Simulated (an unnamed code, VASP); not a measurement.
# Two plane-wave programs on Ta

```
CELL_PARAMETERS angstrom
1.58429 0.91469 2.04584
-1.58429 0.91469 2.04584
0.00000 -1.82938 2.04584
ATOMIC_POSITIONS crystal
Ta 0.00000 0.00000 0.00000
```

Alike in both runs: task relaxation of cell and atoms; functional PBEsol; k mesh 6 × 6 × 6; occupations gaussian, width 0.1 eV; no spin polarisation.

```csv
,VASP,unnamed code
version,VASP 6.6.1,unnamed code
potentials or method,"VASP PAW PBE potentials, release 64 (Ta_pv), cutoff 500 eV","scalar-relativistic, plane waves, PAW"
valence electrons in the cell,11,13
```

VASP gave:

| Property | Result |
| --- | --- |
| gap on the k mesh at the Fermi level, each at its own relaxed structure (eV) | none |
| relaxed volume (Å³/atom) | 18.10 |
| relaxed length of the cell vector where the two differ most (Å) | 2.823 |

Q: What did the unnamed code give for the same quantities?

A: gap on the k mesh at the Fermi level, each at its own relaxed structure (eV): none; relaxed volume (Å³/atom): 18.08; relaxed length of the cell vector where the two differ most (Å): 2.822.

VASP's potentials were made for PBE, not for PBEsol. A gap of «none» marks a metal or a gap that the smearing closes. VASP's potentials hold 11 valence electrons a cell and the unnamed code's 13, so a difference there can come from the potentials and not from the codes.

The k mesh is coarse, so the values compare programs but aren't converged. Neither program's run includes spin-orbit coupling.
